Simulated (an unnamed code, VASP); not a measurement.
## BaTiO3: VASP beside the unnamed code

File INCAR:

```
PREC = Accurate
ENCUT = 1340
EDIFF = 1E-6
ISMEAR = 0
SIGMA = 0.05
LREAL = False
LASPH = True
NELM = 120
ALGO = Normal
ISIF = 2
LWAVE = False
LCHARG = False
GGA = PE
NBANDS = 28
GGA_COMPAT = False
```

File KPOINTS:

```
Automatic mesh
0
Gamma
  6 6 6
```

POSCAR

```
BaTiO3
1.0
    2.8630706910      1.6529946342      2.3563003940
   -2.8630706910      1.6529946342      2.3563003940
    0.0000000000     -3.3059892684      2.3563003940
Ba Ti O
1 1 3
Direct
    0.0049545205      0.0049545205      0.0049545205
    0.5191875227      0.5191875227      0.5191875227
    0.5131501694      0.5131501694      1.0025265867
    0.4883938465      0.9777702638      0.4883938465
    0.9777702638      0.4883938465      0.4883938465
```

Input for the unnamed code:

```yaml
crystal:
  lattice:
    - [2.863070691, 1.6529946342, 2.356300394]
    - [-2.863070691, 1.6529946342, 2.356300394]
    - [0.0, -3.3059892684, 2.356300394]
  atoms:
    - { symbol: Ba, position: [0.0049545205, 0.0049545205, 0.0049545205] }
    - { symbol: Ti, position: [0.5191875227, 0.5191875227, 0.5191875227] }
    - { symbol: O, position: [0.5131501694, 0.5131501694, 1.0025265867] }
    - { symbol: O, position: [0.4883938465, 0.9777702638, 0.4883938465] }
    - { symbol: O, position: [0.9777702638, 0.4883938465, 0.4883938465] }
basis:
  ecutwfc: 420
kpoints:
  mp_grid: { grid: [6, 6, 6] }
hamiltonian:
  xc: pbe
scf:
  occupations: { method: gaussian, width: 0.05 }
output:
  forces: true
  stress: true
  eigenvalues: true
```

Alike in both runs: task single point; functional PBE; k mesh 6 × 6 × 6; occupations gaussian, width 0.05 eV; no spin polarisation.

|  | VASP | unnamed code |
| --- | --- | --- |
| version | VASP 6.6.1 | unnamed code |
| potentials or method | VASP PAW PBE potentials, release 64 (Ba_sv, Ti_sv, O_h) | scalar-relativistic, plane waves, PAW |
| plane-wave cutoff (eV) | 1340 | 420 |
| valence electrons in the cell | 40 | 40 |

The unnamed code gave:

- gap on the k mesh at the Fermi level (eV): 2.15
- least direct gap on the mesh (eV): 2.47
- pressure (GPa): -1.1
- traceless stress, the component that is largest in VASP (GPa): 0.82
- rms of the force components (eV/Å): 0.340

Which values does VASP return?

gap on the k mesh at the Fermi level (eV): 2.10; least direct gap on the mesh (eV): 2.45; pressure (GPa): 0.2; traceless stress, the component that is largest in VASP (GPa): 0.86; rms of the force components (eV/Å): 0.342.

Atom by atom the forces differ by 0.021 eV/Å (rms over components).

Neither program's run includes spin-orbit coupling.

Cost of the runs:

|  | VASP | unnamed code |
| --- | --- | --- |
| wall time | not given | 9.2 s |
| run on | 1 core | 1 thread |
| processor | Intel Xeon Platinum 8488C (Sapphire Rapids) | Arm Neoverse V2 |
| launch command | `mpirun -np 1 vasp_std > vasp.out` | `dft run input.yaml --threads 1 --pin off --max-ram 2560MiB --backend cpu --events-out ev --progress --plain --runs-dir out` |

Each run was timed once on a host shared with other jobs, which can slow it. A time includes anything else that the run computed. The unnamed code was a development build. These times show the scale of the cost.
